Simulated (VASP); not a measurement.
# P in VASP: relaxation of the atoms with PBE+D3(BJ)

Aim: the relaxation of the atoms of P with PBE+D3(BJ).

All numbers are computed with VASP 6.6.1; they aren't measurements. Logs are shortened: lines on timing, memory, paths and dates and some standing lists are left out, and cuts for length are marked.

## 1. The cell of the first run

The cell holds a slab with vacuum, 12 atoms: a = 6.645 Å, b = 5.360 Å, c = 22.651 Å, α = 90.00°, β = 90.00°, γ = 108.06°.

## 2. Relaxation of the atoms, PBE+D3(BJ)

Input file INCAR:

```
SYSTEM = P
PREC = Accurate
ENCUT = 520
EDIFF = 1E-6
ISMEAR = 0
SIGMA = 0.1
LREAL = .FALSE.
LASPH = .TRUE.
NELM = 80
ALGO = Normal
ISIF = 2
LWAVE = .FALSE.
LCHARG = .FALSE.
LDIPOL = .TRUE.
IDIPOL = 3
DIPOL = 0.5 0.5 0.500
GGA = PE
IVDW = 12
IBRION = 2
NSW = 90
EDIFFG = -0.03
KPAR = 4
```

Input file KPOINTS:

```
regular mesh
0
G
  5 6 1
  0 0 0
```

Input file POSCAR:

```
P
1.0
    6.6450485170      0.0000000000      0.0000000000
   -1.6612621293      5.0957603402      0.0000000000
    0.0000000000      0.0000000000     22.6510755558
P
12
Selective dynamics
Direct
    0.4468098303      0.7872393211      0.3752581187  F F F
    0.9468098303      0.7872393211      0.3752581187  F F F
    0.1968098303      0.7872393211      0.4407831755  F F F
    0.6968098303      0.7872393211      0.4407831755  F F F
    0.3031901697      0.2127606789      0.4672374716  F F F
    0.8031901697      0.2127606789      0.4672374716  F F F
    0.0531901697      0.2127606789      0.5327625284  T T T
    0.5531901697      0.2127606789      0.5327625284  T T T
    0.4468098303      0.7872393211      0.5592168245  T T T
    0.9468098303      0.7872393211      0.5592168245  T T T
    0.1968098303      0.7872393211      0.6247418813  T T T
    0.6968098303      0.7872393211      0.6247418813  T T T
```

Potentials or basis: VASP PAW PBE potentials, release 64 (P).

Launch:

```
cat potpaw_PBE.64/P/POTCAR > POTCAR
mpirun -np 4 vasp_std > vasp.out
```

OUTCAR:

```text
SYSTEM = P
   PREC = Accurate
   ENCUT = 520
   EDIFF = 1E-6
   ISMEAR = 0
   LREAL = .FALSE.
   LASPH = .TRUE.
   NELM = 80
   ISIF = 2
   GGA = PE
   IVDW = 12
   IBRION = 2
   NSW = 90
   EDIFFG = -0.03
 IVDW          = 12

 ion  position               nearest neighbor table
   1  0.447  0.787  0.375-   3 2.23   4 2.23
   2  0.947  0.787  0.375-   3 2.23   4 2.23
   3  0.197  0.787  0.441-   1 2.23   2 2.23   5 2.25
   4  0.697  0.787  0.441-   1 2.23   2 2.23   6 2.25
   5  0.303  0.213  0.467-   7 2.23   8 2.23   3 2.25
   6  0.803  0.213  0.467-   7 2.23   8 2.23   4 2.25
   7  0.053  0.213  0.533-   5 2.23   6 2.23  10 2.25
   8  0.553  0.213  0.533-   5 2.23   6 2.23   9 2.25
   9  0.447  0.787  0.559-  11 2.23  12 2.23   8 2.25
  10  0.947  0.787  0.559-  11 2.23  12 2.23   7 2.25
  11  0.197  0.787  0.625-   9 2.23  10 2.23
  12  0.697  0.787  0.625-   9 2.23  10 2.23

  Warning from LATTYP: Monoclinic adjustment (A1->A3, A2->A1, A3->A2)!
  LATTYP: Found a simple monoclinic cell.
 ALAT       =     5.3597169055
 B/A-ratio  =     4.2261701420
 C/A-ratio  =     1.2398133398
 COS(beta)  =    -0.3099533350

  Lattice vectors:

 A1 = (  -1.6612621293,   5.0957603402,   0.0000000000)
 A2 = (   0.0000000000,   0.0000000000,  22.6510755558)
 A3 = (   6.6450485170,   0.0000000000,   0.0000000000)

Analysis of symmetry for initial positions (statically):
=====================================================================
 Subroutine PRICEL returns following result:

  LATTYP: Found a base centered orthorhombic cell.
 ALAT       =     3.3225242585
 B/A-ratio  =     3.0674029405
 C/A-ratio  =     6.8174296991
[... 12 lines left out ...]
 Subroutine GETGRP returns: Found  2 space group operations
 (whereof  1 operations were pure point group operations)
 out of a pool of  4 trial point group operations.

The static configuration has the point symmetry C_1 .
 The point group associated with its full space group is C_1h.

Analysis of symmetry for dynamics (positions and initial velocities):
=====================================================================
 Subroutine PRICEL returns following result:

  LATTYP: Found a base centered orthorhombic cell.
 ALAT       =     3.3225242585
 B/A-ratio  =     3.0674029405
 C/A-ratio  =     6.8174296991
[... 12 lines left out ...]
 Subroutine GETGRP returns: Found  2 space group operations
 (whereof  1 operations were pure point group operations)
 out of a pool of  4 trial point group operations.

The dynamic configuration has the point symmetry C_1 .
 The point group associated with its full space group is C_1h.

Analysis of constrained symmetry for selective dynamics:
=====================================================================
 Subroutine PRICEL returns following result:

  LATTYP: Found a base centered orthorhombic cell.
 ALAT       =     3.3225242585
 B/A-ratio  =     3.0674029405
 C/A-ratio  =     6.8174296991
[... 12 lines left out ...]
 Subroutine GETGRP returns: Found  1 space group operations
 (whereof  1 operations were pure point group operations)
 out of a pool of  4 trial point group operations.

The constrained configuration has the point symmetry C_1 .

 Subroutine INISYM returns: Found  1 space group operations
 (whereof  1 operations are pure point group operations),
 and found     2 'primitive' translations

----------------------------------------------------------------------------------------

                                     Primitive cell

  volume of cell :     383.5005

  direct lattice vectors                    reciprocal lattice vectors
     1.661262129 -5.095760340  0.000000000     0.300975982 -0.098120784  0.000000000
     1.661262129  5.095760340  0.000000000     0.300975982  0.098120784  0.000000000
     0.000000000  0.000000000 22.651075556     0.000000000  0.000000000  0.044148014

  length of vectors
     5.359716905  5.359716905 22.651075556     0.316566312  0.316566312  0.044148014

  position of ions in fractional coordinates (direct lattice)
     0.106380339  0.893619661  0.375258119
     0.606380339  0.393619661  0.440783176
     0.393619661  0.606380339  0.467237472
     0.893619661  0.106380339  0.532762528
     0.106380339  0.893619661  0.559216824
     0.606380339  0.393619661  0.624741881

  ion indices of the primitive-cell ions
   primitive index   ion index
                 1           1
                 2           3
                 3           5
                 4           8
                 5           9
                 6          11

----------------------------------------------------------------------------------------

 KPOINTS: regular mesh

Automatic generation of k-mesh.
 Grid dimensions read from file:
 generate k-points for:    5    6    1

 Generating k-lattice:

  Cartesian coordinates                     Fractional coordinates (reciprocal lattice)
     0.030097598  0.009812078  0.000000000     0.200000000  0.000000000  0.000000000
     0.000000000  0.032706928  0.000000000     0.000000000  0.166666667  0.000000000
     0.000000000  0.000000000  0.044148014     0.000000000  0.000000000  1.000000000

  Length of vectors
     0.031656631  0.032706928  0.044148014

  Shift w.r.t. Gamma in fractional coordinates (k-lattice)
     0.000000000  0.000000000  0.000000000

 Subroutine IBZKPT returns following result:
 ===========================================

 Found     16 irreducible k-points:

 Following reciprocal coordinates:
            Coordinates               Weight
  0.000000  0.000000  0.000000      1.000000
  0.200000  0.000000  0.000000      2.000000
  0.400000  0.000000  0.000000      2.000000
  0.000000  0.166667  0.000000      2.000000
  0.200000  0.166667  0.000000      2.000000
  0.400000  0.166667  0.000000      2.000000
[... 8 lines left out ...]
  0.200000  0.500000  0.000000      2.000000
  0.400000  0.500000  0.000000      2.000000
   k-points           NKPTS =     16   k-points in BZ     NKDIM =     16   number of bands    NBANDS=     37
   number of dos      NEDOS =    301   number of ions     NIONS =     12
   total plane-waves  NPLWV = 336000
   dimension x,y,z NGX =    50 NGY =   40 NGZ =  168
   dimension x,y,z NGXF=   100 NGYF=   80 NGZF=  336
   ions per type =              12
   NGX,Y,Z   is equivalent  to a cutoff of  12.51, 12.41, 12.33 a.u.
   NGXF,Y,Z  is equivalent  to a cutoff of  25.02, 24.81, 24.66 a.u.
 SYSTEM =  P
   PREC   = accura    normal or accurate (medium, high low for compatibility)
   ISTART =      0    job   : 0-new  1-cont  2-samecut
   ICHARG =      2    charge: 1-file 2-atom 10-const
   ISPIN  =      1    spin polarized calculation?
   LNONCOLLINEAR =      F non collinear calculations
   LSORBIT =      F    spin-orbit coupling
   LASPH  =      T    aspherical Exc in radial PAW
   ENCUT  =  520.0 eV  38.22 Ry    6.18 a.u.  12.36  9.97 42.12*2*pi/ulx,y,z
   NELM   =     80;   NELMIN=  2; NELMDL= -5     # of ELM steps
   EDIFF  = 0.1E-05   stopping-criterion for ELM
   LREAL  =      F    real-space projection
   EDIFFG = -.3E-01   stopping-criterion for IOM
   NSW    =     90    number of steps for IOM
   IBRION =      2    ionic relax: 0-MD 1-quasi-New 2-CG
   NFREE  =      1    steps in history (QN), initial steepest desc. (CG)
   ISIF   =      2    stress and relaxation
   ISYM   =      2    0-nonsym 1-usesym 2-fastsym
   POTIM  = 0.5000    time-step for ionic-motion
   TEBEG  =    0.0;   TEEND  =   0.0 temperature during run
   PSTRESS=    0.0 pullay stress
   NELECT =      60.0000    total number of electrons
   NUPDOWN=      -1.0000    fix difference up-down
   EMIN   =  10.00;   EMAX   =-10.00  energy-range for DOS
   EFERMI =   0.00;   METHOD = LEGACY
   ISMEAR =     0;   SIGMA  =   0.10  broadening in eV -4-tet -1-fermi 0-gaus
   EFERMI_NEDOS =   21; number of points for ismear=-14 and -15
   IALGO  =     38    algorithm
   IMIX   =      4    mixing-type and parameters
     AMIX     =   0.40;   BMIX     =  1.00
     AMIX_MAG =   1.60;   BMIX_MAG =  1.00
  volume/ion in A,a.u.               =      63.92       431.33
  Fermi-wavevector in a.u.,A,eV,Ry     =   0.700153  1.323098  6.669779  0.490215
  Thomas-Fermi vector in A             =   1.784229
   LORBIT       =      0    0 simple, 1 ext, 2 COOP (PROOUT), +10 PAW based schemes
   GGA     = PE    functional components
   LHFCALC =     F    Hartree Fock is set to
   AEXX    =    0.0000 exact exchange contribution
   IVDW    =    12    specifies the selected vdW correction
   LEPSILON=     F    determine dielectric tensor
   LRPA    =     F    only Hartree local field effects (RPA)
 conjugate gradient relaxation of ions
 non-spin polarized calculation
 Gauss-broadening in eV      SIGMA  =   0.10
  energy-cutoff  :      520.00
  volume of cell :      767.00
 maximum number of plane-waves:     20686
 NGX is ok and might be reduce to    50

--------------------------------------- Ionic step        1  -------------------------------------------

 number of electron      59.9999992 magnetization

 Free energy of the ion-electron system (eV)
  ---------------------------------------------------
  ext. energy  EPLUGINS =         0.00000000
  ---------------------------------------------------
  free energy    TOTEN  =       -61.22027545 eV

  energy without entropy =      -61.17043835  energy(sigma->0) =      -61.19535690

------------------------ aborting loop because EDIFF is reached ----------------------------------------

 Edisp (eV)   -3.09195

 E8    (eV) :    -1.2219
[... 135 lines left out ...]
  FREE ENERGIE OF THE ION-ELECTRON SYSTEM (eV)
  ---------------------------------------------------
  free  energy   TOTEN  =       -64.3862785428 eV

  energy  without entropy=      -64.3396311235  energy(sigma->0) =      -64.36295483

 vacuum level on the upper side and lower side of the slab       (xc-potential included)        -0.259        -0.032

 dipolmoment           0.000000      0.000000      0.003817 electrons x Angstroem

[... ionic steps 4 to 30 ...]

--------------------------------------- Ionic step       31  -------------------------------------------

 number of electron      59.9999993 magnetization

------------------------ aborting loop because EDIFF is reached ----------------------------------------
[... 95 lines left out ...]
--------------------------------------- Ionic step       33  -------------------------------------------

 number of electron      59.9999992 magnetization

 dipolmoment           0.000000      0.000000     -0.058712 electrons x Angstroem

 Free energy of the ion-electron system (eV)
  ---------------------------------------------------
  ext. energy  EPLUGINS =         0.00000000
  ---------------------------------------------------
  free energy    TOTEN  =       -61.32329344 eV

  energy without entropy =      -61.28148763  energy(sigma->0) =      -61.30239054

 E-fermi :  -1.9172     XC(G=0):  -3.5602

 val. band max:       -1.9287550939   @ k =  -0.4000   0.1667   0.0000
 cond. band min:      -1.9106688523   @ k =  -0.2000   0.3333   0.0000
 fundamental gap:      0.0180862416
 Fermi energy:        -1.9171761119

 k-point     1 :       0.0000    0.0000    0.0000
  band No.  band energies     occupation
      1     -17.0314      2.00000
      2     -15.3231      2.00000
      3     -14.3404      2.00000
      4     -14.2184      2.00000
      5     -14.0510      2.00000
      6     -12.3916      2.00000
[... 629 lines left out ...]
     36       0.8290      0.00000
     37       1.0399      0.00000

------------------------ aborting loop because EDIFF is reached ----------------------------------------

 vacuum level on the upper side and lower side of the slab       (xc-potential included)        -0.167         0.139

 Edisp (eV)   -3.18399

 E8    (eV) :    -1.2625

  FORCE on cell =-STRESS in cart. coord.  units (eV):
  Direction    XX          YY          ZZ          XY          YZ          ZX
  --------------------------------------------------------------------------------------
  -------------------------------------------------------------------------------------
  Total      -7.87643     1.46233    -2.93083    -0.07338     0.13081     0.01177
  in kB     -16.45297     3.05464    -6.12218    -0.15329     0.27325     0.02459
  external pressure =       -6.51 kB  Pullay stress =        0.00 kB
[... 27 lines left out ...]
  FREE ENERGIE OF THE ION-ELECTRON SYSTEM (eV)
  ---------------------------------------------------
  free  energy   TOTEN  =       -64.5072850714 eV

  energy  without entropy=      -64.4654792593  energy(sigma->0) =      -64.48638217

 reached required accuracy - stopping structural energy minimisation

 vacuum level on the upper side and lower side of the slab         3.175         3.487
```

Wall time 29 min (4 MPI ranks of AMD EPYC 9R45 (Zen 5), shared host); peak memory 0.97 GiB.

What came out:

* Free energy: -64.5073 eV
* Energy gained by relaxing: 16.3 meV/atom
* Ionic steps: 33
* Band gap on the k mesh: zero (bands 30 and 31 overlap by 0.28 eV)
* Dispersion energy per atom: -0.265 eV

The path:
| step | energy change (eV) | largest force on free atoms (eV/Å) | pressure (GPa) |
| --- | --- | --- | --- |
| 1 | 0.0000 | 0.9905 | -1.13 |
| 2 | -0.0733 | 0.3013 | -0.80 |
| 3 | -0.0741 | 0.2338 | -0.83 |
| 4 | -0.0830 | 0.1875 | -0.80 |
| 5 | -0.0972 | 0.2789 | -0.69 |
| 6 | -0.1050 | 0.2268 | -0.70 |
| 7 | -0.1218 | 0.1281 | -0.72 |
| 8 | -0.1263 | 0.3406 | -0.76 |
| 9 | -0.1292 | 0.2289 | -0.74 |
| 10 | -0.1359 | 0.1496 | -0.76 |
| 11 | -0.1366 | 0.1323 | -0.77 |
| 12 | -0.1401 | 0.1100 | -0.72 |
| 13 | -0.1404 | 0.1458 | -0.71 |
| 14 | -0.1448 | 0.1506 | -0.70 |
| 15 | -0.1557 | 0.1843 | -0.68 |
| 16 | -0.1673 | 0.3062 | -0.64 |
| 17 | -0.1699 | 0.2751 | -0.64 |
| 18 | -0.1765 | 0.1854 | -0.65 |
| 19 | -0.1841 | 0.1226 | -0.66 |
| 20 | -0.1779 | 0.4383 | -0.66 |
| 21 | -0.1852 | 0.1866 | -0.66 |
| 22 | -0.1878 | 0.1472 | -0.68 |
| 23 | -0.1903 | 0.1032 | -0.74 |
| 24 | -0.1917 | 0.0727 | -0.72 |
| 25 | -0.1922 | 0.0675 | -0.71 |
| 26 | -0.1927 | 0.0449 | -0.69 |
| 27 | -0.1930 | 0.0927 | -0.67 |
| 28 | -0.1934 | 0.0845 | -0.67 |
| 29 | -0.1942 | 0.0604 | -0.66 |
| 30 | -0.1947 | 0.0627 | -0.64 |
| 31 | -0.1947 | 0.0556 | -0.64 |
| 32 | -0.1950 | 0.0337 | -0.65 |
| 33 | -0.1951 | 0.0274 | -0.65 |

Final structure:
```
P
1.0
     6.64505    0.00000    0.00000
    -1.66126    5.09576    0.00000
     0.00000    0.00000   22.65108
P
12
Direct
  0.44681 0.78724 0.37526
  0.94681 0.78724 0.37526
  0.19681 0.78724 0.44078
  0.69681 0.78724 0.44078
  0.30319 0.21276 0.46724
  0.80319 0.21276 0.46724
  0.04861 0.19457 0.53274
  0.54861 0.19457 0.53274
  0.44085 0.76663 0.55010
  0.94085 0.76663 0.55010
  0.17319 0.69628 0.61078
  0.67319 0.69628 0.61078
```
